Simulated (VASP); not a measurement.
# ZrO2 (Fm-3m) in VASP: notebook, part 2 of 2

VASP 6.6.1.

### Step 5. Single point, HSE06

POSCAR

```
ZrO2
1.0
    0.0000000000      2.5447135857      2.5447135857
    2.5447135857      0.0000000000      2.5447135857
    2.5447135857      2.5447135857      0.0000000000
Zr O
1 2
Direct
    0.0000000000      0.0000000000      0.0000000000
    0.2500000000      0.2500000000      0.2500000000
    0.7500000000      0.7500000000      0.7500000000
```

INCAR.step1

```
SYSTEM = ZrO2
PREC = Accurate ; ENCUT = 520
EDIFF = 1E-5 ; ISMEAR = 0
SIGMA = 0.01 ; LREAL = .False.
LASPH = .True. ; NELM = 120
ALGO = Normal ; ISIF = 2
LWAVE = .True. ; LCHARG = .False.
NBANDS = 19 ; GGA = PE
GGA_COMPAT = .False.
```

INCAR.step2

```
SYSTEM = ZrO2
PREC = Accurate ; ENCUT = 520
EDIFF = 1E-6 ; ISMEAR = 0
SIGMA = 0.01 ; LREAL = .False.
LASPH = .True. ; NELM = 120
ALGO = Normal ; ISIF = 2
LWAVE = .False. ; LCHARG = .False.
GGA = PE ; LHFCALC = .True.
HFSCREEN = 0.2079 ; PRECFOCK = Normal
NBANDS = 19 ; ISTART = 1
GGA_COMPAT = .False.
```

KPOINTS

```
Automatic mesh
0
Gamma
  6 6 6
  0 0 0
```

Potentials or basis: VASP PAW PBE potentials, release 64 (Zr_sv, O).

Launch:

```bash
> cat potpaw_PBE.64/Zr_sv/POTCAR potpaw_PBE.64/O/POTCAR > POTCAR
> cp INCAR.step1 INCAR
> mpirun -np 1 vasp_std > vasp.out
> cp INCAR.step2 INCAR
> mpirun -np 1 vasp_std > vasp.out
```

OUTCAR:

```text
SYSTEM = ZrO2
   PREC = Accurate
   ENCUT = 520
   EDIFF = 1E-6
   ISMEAR = 0
   LREAL = .False.
   LASPH = .True.
   NELM = 120
   ISIF = 2
   GGA = PE
   LHFCALC = .True.
   HFSCREEN = 0.2079
   PRECFOCK = Normal
   ISTART = 1

 ion  position               nearest neighbor table
   1  0.000  0.000  0.000-   3 2.20   3 2.20   3 2.20   2 2.20   2 2.20   2 2.20   3 2.20   2 2.20

   2  0.250  0.250  0.250-   1 2.20   1 2.20   1 2.20   1 2.20
   3  0.750  0.750  0.750-   1 2.20   1 2.20   1 2.20   1 2.20

  LATTYP: Found a face centered cubic cell.
 ALAT       =     5.0894271714

  Lattice vectors:

 A1 = (   0.0000000000,   2.5447135857,   2.5447135857)
 A2 = (   2.5447135857,   0.0000000000,   2.5447135857)
 A3 = (   2.5447135857,   2.5447135857,   0.0000000000)

Analysis of symmetry for initial positions (statically):
=====================================================================
 Subroutine PRICEL returns:
 Original cell was already a primitive cell.

 Routine SETGRP: Setting up the symmetry group for a
 face centered cubic supercell.

 Subroutine GETGRP returns: Found 48 space group operations
 (whereof 48 operations were pure point group operations)
 out of a pool of 48 trial point group operations.

The static configuration has the point symmetry O_h .

Analysis of symmetry for dynamics (positions and initial velocities):
=====================================================================
 Subroutine PRICEL returns:
 Original cell was already a primitive cell.

 Routine SETGRP: Setting up the symmetry group for a
 face centered cubic supercell.

 Subroutine GETGRP returns: Found 48 space group operations
 (whereof 48 operations were pure point group operations)
 out of a pool of 48 trial point group operations.

The dynamic configuration has the point symmetry O_h .

 Subroutine INISYM returns: Found 48 space group operations
 (whereof 48 operations are pure point group operations),
[... 113 lines left out ...]
   LORBIT       =      0    0 simple, 1 ext, 2 COOP (PROOUT), +10 PAW based schemes
   GGA     = PE    functional components
   LHFCALC =     T    Hartree Fock is set to
   PRECFOCK=normal    Normal, Fast or Accurate (Low or Medium for compatibility)
   ENCUT4O =  -1.0   cutoff for four orbital integrals eV
   NKREDX  =     1    reduce k-point grid by
   NKREDY  =     1    reduce k-point grid by
   NKREDZ  =     1    reduce k-point grid by
   AEXX    =    0.2500 exact exchange contribution
   HFSCREEN=    0.2079 screening length (either q_TF or 0.3 A-1)
   HFSCREENC=   0.2079 screening length for correlation (either q_TF or 0.3 A-1)
   ENCUTFOCK=  -1.0 apply spherical cutoff to Coloumb kernel
   IVDW    =     0    specifies the selected vdW correction
   LEPSILON=     F    determine dielectric tensor
   LRPA    =     F    only Hartree local field effects (RPA)
 non-spin polarized calculation
 Gauss-broadening in eV      SIGMA  =   0.01
  energy-cutoff  :      520.00
  volume of cell :       32.96
 maximum number of plane-waves:       911
  NGX = 24; NGY = 24; NGZ = 24

 number of electron      23.9999991 magnetization

 Free energy of the ion-electron system (eV)
  ---------------------------------------------------
  ext. energy  EPLUGINS =         0.00000000
  ---------------------------------------------------
  free energy    TOTEN  =       -34.57129157 eV

  energy without entropy =      -34.57129157  energy(sigma->0) =      -34.57129157

 E-fermi :   6.4269     XC(G=0):  -9.6563

 val. band max:        6.2325695289   @ k =   0.5000   0.5000   0.0000
 cond. band min:      11.2006238572   @ k =   0.0000   0.0000   0.0000
 fundamental gap:      4.9680543284
 Fermi energy:         6.4268723574

 k-point     1 :       0.0000    0.0000    0.0000
  band No.  band energies     occupation
      1     -44.7221      2.00000
      2     -21.1162      2.00000
      3     -21.1162      2.00000
      4     -21.1162      2.00000
      5     -13.6722      2.00000
      6     -10.9593      2.00000
[... 329 lines left out ...]
      6     -11.5399      2.00000
[... 11 lines left out ...]
     18      20.5638      0.00000
     19      22.9609      0.00000

------------------------ aborting loop because EDIFF is reached ----------------------------------------

  FORCE on cell =-STRESS in cart. coord.  units (eV):
  Direction    XX          YY          ZZ          XY          YZ          ZX
  --------------------------------------------------------------------------------------
  -------------------------------------------------------------------------------------
  Total       -0.5202525     -0.5202525     -0.5202525      0.0000000     -0.0000000      0.0000000
  in kB      -25.2917006    -25.2917006    -25.2917006      0.0000000     -0.0000000      0.0000000
  external PRESSURE =     -25.2917006 kB  Pullay stress =       0.0000000 kB

 VOLUME and BASIS-vectors are now :
 -----------------------------------------------------------------------------
  energy-cutoff  :      520.00
  volume of cell :       32.96
      direct lattice vectors                 reciprocal lattice vectors
     0.000000000  2.544713586  2.544713586    -0.196485767  0.196485767  0.196485767
     2.544713586  0.000000000  2.544713586     0.196485767 -0.196485767  0.196485767
     2.544713586  2.544713586  0.000000000     0.196485767  0.196485767 -0.196485767

 POSITION                                       TOTAL-FORCE (eV/Angst)
 -----------------------------------------------------------------------------------
      0.00000      0.00000      0.00000        -0.000000     -0.000000      0.000000
      1.27236      1.27236      1.27236        -0.000000     -0.000000     -0.000000
      3.81707      3.81707      3.81707         0.000000      0.000000      0.000000
 -----------------------------------------------------------------------------------
    total drift:                               -0.000000     -0.000000     -0.000000

  FREE ENERGIE OF THE ION-ELECTRON SYSTEM (eV)
  ---------------------------------------------------
  free  energy   TOTEN  =       -34.5712915731 eV

  energy  without entropy=      -34.5712915731  energy(sigma->0) =      -34.57129157
```

OSZICAR.step1:

```text
N       E                     dE             d eps       ncg     rms          rms(c)
DAV:   1     0.176452785416E+03    0.17645E+03   -0.13983E+04   608   0.129E+03
DAV:   2    -0.255923540272E+02   -0.20205E+03   -0.19567E+03   684   0.342E+02
DAV:   3    -0.345116629928E+02   -0.89193E+01   -0.88606E+01   801   0.697E+01
DAV:   4    -0.348955375813E+02   -0.38387E+00   -0.38314E+00   827   0.111E+01
DAV:   5    -0.349020367289E+02   -0.64991E-02   -0.64988E-02   769   0.146E+00    0.242E+01
DAV:   6    -0.286495164383E+02    0.62525E+01   -0.23250E+01   649   0.395E+01    0.839E+00
DAV:   7    -0.285909317031E+02    0.58585E-01   -0.10026E+00   745   0.770E+00    0.677E+00
DAV:   8    -0.285786312691E+02    0.12300E-01   -0.36270E-01   656   0.560E+00    0.290E+00
DAV:   9    -0.285590388038E+02    0.19592E-01   -0.58138E-02   661   0.213E+00    0.346E-01
DAV:  10    -0.285603802449E+02   -0.13414E-02   -0.63293E-03   693   0.755E-01    0.370E-01
DAV:  11    -0.285601405860E+02    0.23966E-03   -0.93168E-04   668   0.310E-01    0.412E-02
DAV:  12    -0.285601814146E+02   -0.40829E-04   -0.88003E-05   693   0.714E-02    0.685E-02
DAV:  13    -0.285601679758E+02    0.13439E-04   -0.46306E-05   626   0.559E-02    0.599E-03
DAV:  14    -0.285601691482E+02   -0.11725E-05   -0.41465E-06   382   0.208E-02
   1 F= -.28560169E+02 E0= -.28560169E+02  d E =-.202163-160
```

Run time: 79 min. Hardware: 1 thread of Intel Xeon Platinum 8259CL at 2.50GHz (Skylake/Cascade Lake), shared host; peak memory 0.29 GiB.

What came out:

```yaml
Free_energy: -34.5713 eV
Pressure: -2.5 GPa
Band_gap_on_the_k_mesh: 4.97 eV (least direct gap 5.37 eV)
```

Levels at points of the mesh, in eV from the valence-band top:
| k point | band 8 | band 9 | band 10 | band 11 | band 12 | band 13 | band 14 | band 15 | band 16 | band 17 |
| --- | --- | --- | --- | --- | --- | --- | --- | --- | --- | --- |
| (0.00, 0.00, 0.00) | -5.66 | -5.66 | -0.59 | -0.59 | -0.59 | 4.97 | 4.97 | 8.11 | 11.32 | 11.32 |
| (0.50, 0.00, 0.00) | -4.53 | -2.75 | -2.72 | -1.81 | -1.81 | 5.65 | 5.65 | 7.78 | 10.34 | 10.34 |
| (0.50, 0.50, 0.00) | -3.46 | -3.46 | -1.61 | -1.61 | 0.00 | 5.37 | 6.52 | 7.50 | 9.01 | 9.01 |

Caveat: the PAW data sets were made with another functional, which shifts forces and pressure a little.

### Step 6. Overview

| level | k mesh | cutoff (eV) | grid for exact exchange (PRECFOCK) | share of exact exchange | screening parameter | gap on the mesh (eV) | pressure (GPa) |
| --- | --- | --- | --- | --- | --- | --- | --- |
| PBE0 | 6 × 6 × 6 | 520 | Normal | 0.25 | - | 5.73 | -2.5 |
| r2SCAN | 6 × 6 × 6 | 660 | - | - | - | 3.87 | 0.0 |
| PBE | 8 × 8 × 8 | 600 | - | - | - | 3.36 | 3.9 |
| HSE06 | 6 × 6 × 6 | 520 | Normal | 0.25 | 0.2079 1/Å | 4.97 | -2.5 |

Alike in all rows: task single point; potentials or basis VASP PAW PBE potentials, release 64 (Zr_sv, O); no spin polarisation; cell as given; smearing gaussian 0.01 eV.

On the cell as given the gap runs from 3.36 eV (PBE) to 5.73 eV (PBE0); the meshes differ, which moves gaps too. The pressure there spans -2.5 GPa (HSE06) to 3.9 GPa (PBE); a positive pressure means that this level wants a larger cell, a negative one a smaller.

Caveats: the PAW data sets were made with another functional, which shifts forces and pressure a little (at least some runs); the cell stands under pressure (at least some runs).

Absolute energies hang on the potentials; compare differences alone.
